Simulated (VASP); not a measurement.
**MgSe: single point with PBE+D3(BJ)**

MgSe:

```
CELL_PARAMETERS angstrom
4.19978 0.00000 0.00000
-2.09989 3.63712 0.00000
0.00000 0.00000 6.77191
ATOMIC_POSITIONS crystal
Mg 0.66667 0.33333 0.49807
Mg 0.33333 0.66667 0.99807
Se 0.66667 0.33333 0.87693
Se 0.33333 0.66667 0.37693
```

```yaml
Program: VASP 6.6.1
Task: single point
Functional: PBE
Dispersion: D3(BJ)
Potentials_or_basis: VASP PAW PBE potentials, release 64 (Mg, Se)
Cutoff: 600 eV
k_mesh: 6 × 6 × 4
Occupations: gaussian, width 0.02 eV
Spin: no spin polarisation
Dipole_correction: no
Further_INCAR_settings: ALGO = Normal; EDIFF = 1e-06; NBANDS = 16
```

```yaml
Pressure: 0.0 GPa
Largest_force: 0.004 eV/Å
Band_gap_on_the_k_mesh: 2.73 eV, direct
Dispersion_energy_per_atom: -0.286 eV
```

Forces on the atoms (eV/Å):
```
Mg   0.000  0.000 -0.004
Mg   0.000  0.000 -0.004
Se   0.000  0.000  0.004
Se   0.000  0.000  0.004
```

Levels at points of the mesh, in eV from the valence-band top:
```tsv
k point	band 5	band 6	band 7	band 8	band 9	band 10	band 11	band 12
(0.00, 0.00, 0.00)	-0.52	-0.07	-0.07	0.00	2.73	3.96	6.82	6.82
(0.50, 0.00, 0.00)	-1.97	-1.25	-0.98	-0.45	4.17	4.70	5.19	6.88
(0.00, 0.00, 0.50)	-0.31	-0.31	-0.31	-0.31	4.23	4.23	7.01	7.01
(0.50, 0.00, 0.50)	-0.89	-0.89	-0.86	-0.86	4.07	4.07	5.60	5.60
```

Wall time 64 s on 1 thread of AMD EPYC 7R13, with other jobs on the host, peak memory 0.23 GiB.

As with any semilocal functional, this PBE gap is likely too small.
